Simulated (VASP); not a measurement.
## CdO: elastic constants with LDA

Crystal: CdO.

```
CELL_PARAMETERS angstrom
0.00000 2.31718 2.31718
2.31718 0.00000 2.31718
2.31718 2.31718 0.00000
ATOMIC_POSITIONS crystal
Cd 0.00000 0.00000 0.00000
O 0.50000 0.50000 0.50000
```

```json
{
  "Program": "VASP 6.6.1",
  "Task": "elastic constants",
  "Functional": "LDA",
  "Potentials or basis": "VASP PAW LDA potentials, release 64 (Cd, O)",
  "Cutoff": "600 eV",
  "k mesh": "18 × 18 × 18",
  "Occupations": "fermi-dirac, width 0.05 eV",
  "Spin": "no spin polarisation",
  "Dipole correction": "no",
  "Ions in elastic constants": "relaxed",
  "Further INCAR settings": "ALGO = Normal; EDIFF = 1e-08; NBANDS = 16; IBRION = 6; POTIM = 0.015; NSW = 1; ISIF = 3"
}
```

- Elastic constants C11, C12, C44: 260, 128, 47 GPa
- Voigt bulk modulus: 172 GPa
- Highest phonon frequency at Γ, LO-TO splitting left out: 286 cm⁻¹

Phonon frequencies in cm⁻¹ (negative: imaginary):
| q point | frequencies |
| --- | --- |
| (0.000, 0.000, 0.000) | 0 0 0 286 286 286 |

Elastic tensor in Voigt notation (GPa, in the Cartesian axes of the cell as first typed):
```
260 128 128   0   0   0
128 260 128   0   0   0
128 128 260   0   0   0
  0   0   0  47   0   0
  0   0   0   0  47   0
  0   0   0   0   0  47
```

Clamped-ion elastic tensor (GPa):
```
260 128 128   0   0   0
128 260 128   0   0   0
128 128 260   0   0   0
  0   0   0  47   0   0
  0   0   0   0  47   0
  0   0   0   0   0  47
```

It took 98 min on 1 thread of Intel(R) Xeon(R) Platinum 8259CL CPU @ 2.50GHz (Skylake/Cascade Lake) (shared host), peak memory 1.2 GiB.

Note on the elastic constants: the cell is under a pressure of 2.0 GPa, the mean of the first three numbers on OUTCAR's first "in kB" line. By convention, VASP's IBRION = 6 tables give the curvature of the energy in logarithmic strain, while the moduli and stability follow from the slopes of stress against strain. In a stressed cell the two differ by the pressure in the nine constants of the upper-left block (C11, C12, …, C33). So 2.0 GPa was added to those nine, and the others, such as C44, are unchanged. That makes C11 260 GPa in place of 258, and the Voigt bulk modulus 172 GPa in place of 170.

Caveat: the cell is under stress, which shifts elastic constants.
